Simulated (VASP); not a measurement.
# Sc2Ta (I4/mmm) in VASP: single point with PBE

Aim: the single point of Sc2Ta with PBE.

Program: VASP 6.6.1. These are calculated values, not measurements. Logs are shortened: lines on timing, memory, paths and dates and some standing lists are left out, and cuts for length are marked.

### 1 The cell of the first run

Symmetry: I4/mmm, No. 139, tetragonal system. Conventional cell: a = 5.166 Å, b = 5.166 Å, c = 5.702 Å, α = 90.00°, β = 90.00°, γ = 90.00°. Sc (site symmetry mmm) has 2 Ta at 2.58 Å and 2 Sc at 2.85 Å within 3.4 Å. Within 3.4 Å of Ta (site symmetry 4/mmm) lie 4 Sc at 2.58 Å.

The cell was generated, and may not be a known phase.

### 2 Single point, PBE

INCAR

```
PREC     = Accurate       # precision mode
ENCUT    = 500            # plane-wave cutoff, eV
EDIFF    = 1E-6           # SCF threshold, eV
ISMEAR   = 0              # smearing method
SIGMA    = 0.2            # smearing width, eV
LREAL    = False          # projectors in reciprocal space
LASPH    = True           # aspherical terms in the spheres
NELM     = 120            # most SCF steps
ALGO     = Normal         # electronic algorithm
ISIF     = 2              # what is computed and relaxed
LWAVE    = False          # write WAVECAR
LCHARG   = False          # write CHGCAR
GGA      = PE             # functional
NBANDS   = 24             # bands
GGA_COMPAT= False
```

KPOINTS

```
Automatic mesh
0
Gamma
  6 6 6
```

POSCAR

```
Sc2Ta
1.0
   -2.5827920201      2.5827920201      2.8511405491
    2.5827920201     -2.5827920201      2.8511405491
    2.5827920201      2.5827920201     -2.8511405491
Sc Ta
2 1
Direct
    0.5000000000      0.0000000000      0.5000000000
    0.0000000000      0.5000000000      0.5000000000
    0.5000000000      0.5000000000      0.0000000000
```

Potentials or basis: VASP PAW PBE potentials, release 64 (Sc_sv, Ta_pv).

Command:

```
> cat potpaw_PBE.64/Sc_sv/POTCAR potpaw_PBE.64/Ta_pv/POTCAR > POTCAR
> mpirun -np 1 vasp_std > vasp.out
```

OUTCAR:

```text
PREC = Accurate
   ENCUT = 500
   EDIFF = 1E-6
   ISMEAR = 0
   LREAL = False
   LASPH = True
   NELM = 120
   ISIF = 2
   GGA = PE

 ion  position               nearest neighbor table
   1  0.500  0.000  0.500-   3 2.58   3 2.58   2 2.85   2 2.85
   2  0.000  0.500  0.500-   3 2.58   3 2.58   1 2.85   1 2.85
   3  0.500  0.500  0.000-   1 2.58   2 2.58   1 2.58   2 2.58

  LATTYP: Found a body centered tetragonal cell.
 ALAT       =     5.1655840402
 C/A-ratio  =     1.1038986209

  Lattice vectors:

 A1 = (  -2.5827920201,   2.5827920201,   2.8511405491)
 A2 = (   2.5827920201,  -2.5827920201,   2.8511405491)
 A3 = (   2.5827920201,   2.5827920201,  -2.8511405491)

Analysis of symmetry for initial positions (statically):
=====================================================================
 Subroutine PRICEL returns:
 Original cell was already a primitive cell.

 Routine SETGRP: Setting up the symmetry group for a
 body centered tetragonal supercell.

 Subroutine GETGRP returns: Found 16 space group operations
 (whereof 16 operations were pure point group operations)
 out of a pool of 16 trial point group operations.

The static configuration has the point symmetry D_4h.

Analysis of symmetry for dynamics (positions and initial velocities):
=====================================================================
 Subroutine PRICEL returns:
 Original cell was already a primitive cell.

 Routine SETGRP: Setting up the symmetry group for a
 body centered tetragonal supercell.

 Subroutine GETGRP returns: Found 16 space group operations
 (whereof 16 operations were pure point group operations)
 out of a pool of 16 trial point group operations.

The dynamic configuration has the point symmetry D_4h.

 Subroutine INISYM returns: Found 16 space group operations
 (whereof 16 operations are pure point group operations),
 and found     1 'primitive' translations

----------------------------------------------------------------------------------------

                                     Primitive cell

  volume of cell :      76.0777

  direct lattice vectors                    reciprocal lattice vectors
    -2.582792020  2.582792020  2.851140549     0.000000000  0.193588952  0.175368415
     2.582792020 -2.582792020  2.851140549     0.193588952  0.000000000  0.175368415
     2.582792020  2.582792020 -2.851140549     0.193588952  0.193588952  0.000000000

  length of vectors
     4.633641297  4.633641297  4.633641297     0.261210190  0.261210190  0.273776121

  position of ions in fractional coordinates (direct lattice)
     0.500000000  0.000000000  0.500000000
     0.000000000  0.500000000  0.500000000
     0.500000000  0.500000000  0.000000000

  ion indices of the primitive-cell ions
   primitive index   ion index
                 1           1
                 2           2
                 3           3

----------------------------------------------------------------------------------------

 KPOINTS: Automatic mesh

Automatic generation of k-mesh.
 Grid dimensions read from file:
 generate k-points for:    6    6    6

 Generating k-lattice:

  Cartesian coordinates                     Fractional coordinates (reciprocal lattice)
     0.000000000  0.032264825  0.029228069     0.166666667  0.000000000  0.000000000
     0.032264825  0.000000000  0.029228069     0.000000000  0.166666667  0.000000000
     0.032264825  0.032264825  0.000000000     0.000000000  0.000000000  0.166666667

  Length of vectors
     0.043535032  0.043535032  0.045629354

  Shift w.r.t. Gamma in fractional coordinates (k-lattice)
     0.000000000  0.000000000  0.000000000

 Subroutine IBZKPT returns following result:
 ===========================================

 Found     30 irreducible k-points:

 Following reciprocal coordinates:
            Coordinates               Weight
  0.000000  0.000000  0.000000      1.000000
  0.166667 -0.000000  0.000000      8.000000
  0.333333 -0.000000  0.000000      8.000000
  0.500000 -0.000000  0.000000      4.000000
  0.166667  0.166667  0.000000      8.000000
  0.333333  0.166667  0.000000     16.000000
[... 16 lines left out ...]
 -0.333333 -0.333333  0.166667      8.000000
 -0.166667 -0.333333  0.166667      8.000000
 [... further k-points ...]
   k-points           NKPTS =     30   k-points in BZ     NKDIM =     30   number of bands    NBANDS=     24
   number of dos      NEDOS =    301   number of ions     NIONS =      3
   total plane-waves  NPLWV =  46656
   dimension x,y,z NGX =    36 NGY =   36 NGZ =   36
   dimension x,y,z NGXF=    72 NGYF=   72 NGZF=   72
   ions per type =               2   1
   NGX,Y,Z   is equivalent  to a cutoff of  12.92, 12.92, 12.92 a.u.
   NGXF,Y,Z  is equivalent  to a cutoff of  25.83, 25.83, 25.83 a.u.
 SYSTEM =  unknown system
   PREC   = accura    normal or accurate (medium, high low for compatibility)
   ISTART =      0    job   : 0-new  1-cont  2-samecut
   ICHARG =      2    charge: 1-file 2-atom 10-const
   ISPIN  =      1    spin polarized calculation?
   LNONCOLLINEAR =      F non collinear calculations
   LSORBIT =      F    spin-orbit coupling
   LASPH  =      T    aspherical Exc in radial PAW
   ENCUT  =  500.0 eV  36.75 Ry    6.06 a.u.   8.45  8.45  8.45*2*pi/ulx,y,z
   NELM   =    120;   NELMIN=  2; NELMDL= -5     # of ELM steps
   EDIFF  = 0.1E-05   stopping-criterion for ELM
   LREAL  =      F    real-space projection
[... 7 lines left out ...]
   TEBEG  =    0.0;   TEEND  =   0.0 temperature during run
   PSTRESS=    0.0 pullay stress
   NELECT =      33.0000    total number of electrons
   NUPDOWN=      -1.0000    fix difference up-down
   EMIN   =  10.00;   EMAX   =-10.00  energy-range for DOS
   EFERMI =   0.00;   METHOD = LEGACY
   ISMEAR =     0;   SIGMA  =   0.20  broadening in eV -4-tet -1-fermi 0-gaus
   EFERMI_NEDOS =   21; number of points for ismear=-14 and -15
   IALGO  =     38    algorithm
   IMIX   =      4    mixing-type and parameters
     AMIX     =   0.40;   BMIX     =  1.00
     AMIX_MAG =   1.60;   BMIX_MAG =  1.00
  volume/ion in A,a.u.               =      25.36       171.13
  Fermi-wavevector in a.u.,A,eV,Ry     =   1.239254  2.341850 20.895152  1.535750
  Thomas-Fermi vector in A             =   2.373745
   LORBIT       =      0    0 simple, 1 ext, 2 COOP (PROOUT), +10 PAW based schemes
   GGA     = PE    functional components
   LHFCALC =     F    Hartree Fock is set to
   AEXX    =    0.0000 exact exchange contribution
   IVDW    =     0    specifies the selected vdW correction
   LEPSILON=     F    determine dielectric tensor
   LRPA    =     F    only Hartree local field effects (RPA)
 non-spin polarized calculation
 Gauss-broadening in eV      SIGMA  =   0.20
  energy-cutoff  :      500.00
  volume of cell :       76.08
 maximum number of plane-waves:      1955
 NGX is ok and might be reduce to    36

 number of electron      33.0000006 magnetization

 Free energy of the ion-electron system (eV)
  ---------------------------------------------------
  ext. energy  EPLUGINS =         0.00000000
  ---------------------------------------------------
  free energy    TOTEN  =       -20.61796938 eV

  energy without entropy =      -20.52934015  energy(sigma->0) =      -20.57365476

 E-fermi :   3.1086     XC(G=0):  -9.9285

 val. band max:        3.0835255940   @ k =  -0.3333  -0.3333   0.1667
 cond. band min:       3.1112220422   @ k =  -0.1667   0.5000   0.1667
 fundamental gap:      0.0276964482
 Fermi energy:         3.1085656032

 k-point     1 :       0.0000    0.0000    0.0000
  band No.  band energies     occupation
      1     -45.8926      2.00000
      2     -45.7886      2.00000
      3     -31.0650      2.00000
      4     -31.0650      2.00000
      5     -31.0576      2.00000
      6     -24.9332      2.00000
[... 16 lines left out ...]
     23       7.1927      0.00000
     24       8.0489      0.00000

 k-point     2 :       0.1667   -0.0000    0.0000
  band No.  band energies     occupation
      1     -45.8861      2.00000
      2     -45.7961      2.00000
      3     -31.0654      2.00000
      4     -31.0582      2.00000
      5     -31.0453      2.00000
      6     -24.8901      2.00000
[... 16 lines left out ...]
     23       6.7585      0.00000
     24       7.1717      0.00000

 k-point     3 :       0.3333   -0.0000    0.0000
  band No.  band energies     occupation
      1     -45.8681      2.00000
      2     -45.8160      2.00000
      3     -31.0662      2.00000
      4     -31.0593      2.00000
      5     -31.0055      2.00000
      6     -24.7702      2.00000
[... 16 lines left out ...]
     23       5.9269      0.00000
     24       6.2275      0.00000

 k-point     4 :       0.5000   -0.0000    0.0000
  band No.  band energies     occupation
      1     -45.8445      2.00000
      2     -45.8406      2.00000
      3     -31.0667      2.00000
      4     -31.0599      2.00000
      5     -30.9853      2.00000
      6     -24.6033      2.00000
[... 16 lines left out ...]
     23       5.4951      0.00000
     24       5.5751      0.00000

 k-point     5 :       0.1667    0.1667    0.0000
  band No.  band energies     occupation
      1     -45.8687      2.00000
      2     -45.8146      2.00000
      3     -31.0592      2.00000
      4     -31.0462      2.00000
      5     -31.0459      2.00000
      6     -24.7683      2.00000
[... 451 lines left out ...]
 k-point    22 :      -0.1667    0.5000    0.1667
  band No.  band energies     occupation
      1     -45.8638      2.00000
      2     -45.8201      2.00000
      3     -31.0676      2.00000
      4     -31.0608      2.00000
      5     -31.0069      2.00000
      6     -24.7759      2.00000
[... 16 lines left out ...]
     23       5.8044      0.00000
     24       6.1511      0.00000

 k-point    23 :      -0.3333   -0.3333    0.1667
  band No.  band energies     occupation
      1     -45.8621      2.00000
      2     -45.8207      2.00000
      3     -31.0614      2.00000
      4     -31.0482      2.00000
      5     -31.0479      2.00000
      6     -24.7767      2.00000
[... 16 lines left out ...]
     23       6.0123      0.00000
     24       6.6667      0.00000

 k-point    24 :      -0.1667   -0.3333    0.1667
  band No.  band energies     occupation
      1     -45.8448      2.00000
      2     -45.8374      2.00000
      3     -31.0673      2.00000
      4     -31.0605      2.00000
      5     -31.0472      2.00000
      6     -24.6043      2.00000
[... 16 lines left out ...]
     23       6.2186      0.00000
     24       6.7080      0.00000

 [... further k-points ...]

------------------------ aborting loop because EDIFF is reached ----------------------------------------

  FORCE on cell =-STRESS in cart. coord.  units (eV):
  Direction    XX          YY          ZZ          XY          YZ          ZX
  --------------------------------------------------------------------------------------
  -------------------------------------------------------------------------------------
  Total        0.1557405      0.1557405      0.3900012      0.0000000      0.0000000      0.0000000
  in kB        3.2798555      3.2798555      8.2133255      0.0000000      0.0000000      0.0000000
  external PRESSURE =       4.9243455 kB  Pullay stress =       0.0000000 kB

 VOLUME and BASIS-vectors are now :
 -----------------------------------------------------------------------------
  energy-cutoff  :      500.00
  volume of cell :       76.08
      direct lattice vectors                 reciprocal lattice vectors
    -2.582792020  2.582792020  2.851140549     0.000000000  0.193588952  0.175368415
     2.582792020 -2.582792020  2.851140549     0.193588952  0.000000000  0.175368415
     2.582792020  2.582792020 -2.851140549     0.193588952  0.193588952  0.000000000

 POSITION                                       TOTAL-FORCE (eV/Angst)
 -----------------------------------------------------------------------------------
      0.00000      2.58279      0.00000        -0.000000      0.000000      0.000000
      2.58279      0.00000      0.00000         0.000000     -0.000000      0.000000
      0.00000      0.00000      2.85114         0.000000     -0.000000     -0.000000
 -----------------------------------------------------------------------------------
    total drift:                                0.000000      0.000000     -0.000000

  FREE ENERGIE OF THE ION-ELECTRON SYSTEM (eV)
  ---------------------------------------------------
  free  energy   TOTEN  =       -20.6179693798 eV

  energy  without entropy=      -20.5293401492  energy(sigma->0) =      -20.57365476
```

Wall time 32 s (1 thread of Intel Xeon 8481C, shared host); peak memory 0.23 GiB.

What came out:

```yaml
Free_energy: -20.6180 eV
Pressure: 0.5 GPa
Band_gap_on_the_k_mesh: zero (an odd number of electrons rules out a gap without spin polarisation)
```

Stress tensor (GPa, compression positive):
```
0.33 0.00 0.00
0.00 0.33 0.00
0.00 0.00 0.82
```

Caveat: spin-orbit coupling is left out, which moves the levels of the heavy elements.

The gap in the log of VASP goes by the Fermi energy; the results here count the filled bands.